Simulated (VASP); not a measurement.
## GaBiO2: single point with PBE

The system is GaBiO2.

```
CELL_PARAMETERS angstrom
2.99186 -3.27040 0.00000
2.99186 3.27040 0.00000
0.00000 0.00000 3.74255
ATOMIC_POSITIONS crystal
Ga 0.00000 0.00000 0.00000
Bi 0.50000 0.50000 0.50000
O 0.72817 0.27183 0.00000
O 0.27183 0.72817 0.00000
```

The cell was generated, and may not be a known phase.

* Program: VASP 6.6.1
* Task: single point
* Functional: PBE
* Potentials or basis: VASP PAW PBE potentials, release 64 (Ga_d, Bi_d, O)
* Cutoff: 600 eV
* k mesh: 4 × 4 × 4
* Occupations: gaussian, width 0.15 eV
* Spin: no spin polarisation

```yaml
Pressure: 0.2 GPa
Largest_force: 0.054 eV/Å
Band_gap_on_the_k_mesh: zero (bands 20 and 21 overlap by 0.44 eV)
```

Forces on the atoms (eV/Å):
```
Ga   0.000  0.000  0.000
Bi   0.000  0.000  0.000
O    0.000  0.054  0.000
O    0.000 -0.054  0.000
```

Stress tensor (GPa, compression positive):
```
 0.56  0.00  0.00
 0.00  0.38  0.00
 0.00  0.00 -0.46
```

Levels at points of the mesh, in eV from the Fermi level:
```csv
k point,band 18,band 19,band 20,band 21,band 22,band 23
"(0.00, 0.00, 0.00)",-2.90,-2.51,-1.12,1.19,2.71,5.20
"(0.50, 0.00, 0.00)",-3.46,-3.18,-0.77,2.21,3.29,3.68
"(0.50, 0.50, 0.00)",-3.18,-1.80,0.32,0.53,0.82,3.13
"(0.00, 0.00, 0.50)",-2.20,-2.14,-1.16,0.68,1.29,2.32
"(0.50, 0.00, 0.50)",-2.91,-1.74,-0.94,2.13,2.27,3.47
"(0.50, 0.50, 0.50)",-3.12,-1.80,-0.98,1.74,2.22,3.64
```

It took 30 s on 1 thread of Intel Xeon 8481C (shared host), peak memory 0.22 GiB.

Caveat: the k points lie up to 0.42 Å⁻¹ apart; spin-orbit coupling is left out, which moves the levels of the heavy elements.
